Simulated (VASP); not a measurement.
A run of VASP 6.6.1 is set up as follows.

INCAR

```
SYSTEM = Li2Y
ALGO     = Normal         ! electronic algorithm
EDIFF    = 1E-7           ! SCF threshold, eV
EDIFFG   = -0.04          ! ionic threshold
ENCUT    = 750            ! plane-wave cutoff, eV
GGA      = PE             ! functional
GGA_COMPAT= .False.      
IBRION   = 2              ! ionic algorithm
ISIF     = 3              ! what is computed and relaxed
ISMEAR   = 0              ! smearing method
LASPH    = .True.         ! aspherical terms in the spheres
LCHARG   = .False.        ! write CHGCAR
LREAL    = .False.        ! projectors in reciprocal space
LWAVE    = .False.        ! write WAVECAR
NELM     = 120            ! most SCF steps
NELMIN   = 4            
NSW      = 90             ! ionic steps
PREC     = Accurate       ! precision mode
SIGMA    = 0.1            ! smearing width, eV
```

File KPOINTS:

```
k-points
0
Gamma
  4 4 4
  0 0 0
```

The input POSCAR:

```
Li2Y
1.0
    0.0000000000      3.7179824856      3.7179824856
    3.7179824856      0.0000000000      3.7179824856
    3.7179824856      3.7179824856      0.0000000000
Li Y
4 2
Direct
    0.6250000000      0.6250000000      0.6250000000
    0.1250000000      0.6250000000      0.6250000000
    0.6250000000      0.6250000000      0.1250000000
    0.6250000000      0.1250000000      0.6250000000
    0.0000000000      0.0000000000      0.0000000000
    0.2500000000      0.2500000000      0.2500000000
```

Potentials or basis: VASP PAW PBE potentials, release 64 (Li_sv, Y_sv).

Command:

```console
$ cat potpaw_PBE.64/Li_sv/POTCAR potpaw_PBE.64/Y_sv/POTCAR > POTCAR
$ mpirun -np 1 vasp_std > vasp.out
```

Task: Estimate the relaxed volume.

Result: 23.69 Å³/atom.

Task: Estimate the relaxed cell.

Result: a = 5.858 Å, b = 5.858 Å, c = 5.858 Å, α = 60.00°, β = 60.00°, γ = 60.00°.

Task: What does it give for the band gap on the k mesh?

Result: Zero (bands 17 and 18 overlap by 0.35 eV).

The path:
```tsv
step	energy change (eV)	largest force (eV/Å)	pressure (GPa)	volume (Å³)
1	0.0000	0.0000	13.53	102.79
2	-1.1354	0.0000	3.59	125.85
3	-1.2955	0.0000	0.79	138.07
4	-1.3063	0.0000	0.07	142.14
```

Caveat: the k points lie up to 0.33 Å⁻¹ apart in the final cell; the volume moved by over 15 % at a fixed basis, so the end points are rough.

Timing: the PBE cell relaxation behind this (6 atoms in its input) took 4.9 min (wall time) on one MPI rank of Intel Xeon 8481C. The host was shared with other jobs, which can slow a run.
